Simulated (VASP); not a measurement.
Input of a VASP 6.6.1 run:

Contents of INCAR:

```
SYSTEM = Al
ALGO     = Normal         ! electronic algorithm
EDIFF    = 1E-6           ! SCF threshold, eV
ENCUT    = 500            ! plane-wave cutoff, eV
GGA      = PE             ! functional
GGA_COMPAT= .False.      
ISIF     = 2              ! what is computed and relaxed
ISMEAR   = 0              ! smearing method
LASPH    = .True.         ! aspherical terms in the spheres
LCHARG   = .False.        ! write CHGCAR
LREAL    = .False.        ! projectors in reciprocal space
LWAVE    = .False.        ! write WAVECAR
NBANDS   = 8              ! bands
NELM     = 120            ! most SCF steps
PREC     = Accurate       ! precision mode
SIGMA    = 0.1            ! smearing width, eV
```

Contents of KPOINTS:

```
k-points
0
Gamma
  18 18 18
  0 0 0
```

The input POSCAR:

```
Al
1.0
    0.0000000000      2.0204029283      2.0204029283
    2.0204029283      0.0000000000      2.0204029283
    2.0204029283      2.0204029283      0.0000000000
Al
1
Direct
    0.0000000000      0.0000000000      0.0000000000
```

Potentials or basis: VASP PAW PBE potentials, release 64 (Al).

Run with:

```sh
$ cat potpaw_PBE.64/Al/POTCAR > POTCAR
$ mpirun -np 1 vasp_std > vasp.out
```

Q: What does it give for the pressure?

A: 0.0 GPa.

Q: What does it give for the band gap on the k mesh?

A: Zero (an odd number of electrons rules out a gap without spin polarisation).

The PBE single point behind this took 11 s (wall time) on one MPI rank of Intel Xeon 8481C. The host was shared with other jobs, which can slow a run.
